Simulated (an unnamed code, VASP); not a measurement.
## Cd3Hg2Se5: VASP beside the unnamed code

```
Cd Hg Se
1.0
    -2.20494    2.20494   15.55581
     2.20494   -2.20494   15.55581
     2.20494    2.20494  -15.55581
Cd Hg Se
3 2 5
Direct
  0.09902 0.09902 0.00000
  0.50000 0.50000 0.00000
  0.90098 0.90098 0.00000
  0.69928 0.69928 0.00000
  0.30072 0.30072 0.00000
  0.14842 0.64842 0.50000
  0.54950 0.04950 0.50000
  0.95050 0.45050 0.50000
  0.35158 0.85158 0.50000
  0.75000 0.25000 0.50000
```

Alike in both runs: functional PBE; k mesh 6 × 6 × 6; occupations gaussian, width 0.1 eV; no spin polarisation.

The unnamed code relaxed the structure, and its values are those at the end. VASP's run is a single point on that final structure, the one shown.

|  | VASP | unnamed code |
| --- | --- | --- |
| version | VASP 6.6.1 | unnamed code |
| potentials or method | VASP PAW PBE potentials, release 64 (Cd, Hg, Se) | scalar-relativistic, plane waves, PAW |
| plane-wave cutoff (eV) | 520 | 420 |
| valence electrons in the cell | 90 | 180 |

```tsv
	VASP	unnamed code	unnamed code less VASP
gap on the k mesh at the Fermi level (eV)	none	none	-
pressure (GPa)	0.0	-0.2	-0.22
rms of the force components (eV/Å)	0.004	0.003	-0.0003
```

A gap of «none» marks a metal or a gap that the smearing closes. VASP's potentials hold 90 valence electrons a cell and the unnamed code's 180, so a difference there can come from the potentials and not from the codes.

Spin-orbit coupling is off throughout.

Run times:

|  | VASP | unnamed code |
| --- | --- | --- |
| wall time | not given | 159 s |
| run on | 1 core | 4 threads |
| processor | Intel Xeon 6975P-C (Granite Rapids) | Intel Xeon at 2.5 GHz (Skylake/Cascade Lake) |
| launch command | `mpirun -np 1 vasp_std > vasp.out` | `dft run input.yaml --threads 4 --pin off --max-ram 8192MiB --backend cpu --events-out ev --progress --plain --runs-dir out` |

Each run was timed once on a shared host, so it is rough. The unnamed code's time covers its whole relaxation, of 4 steps. The unnamed code was a development build. These times show the scale of the cost.
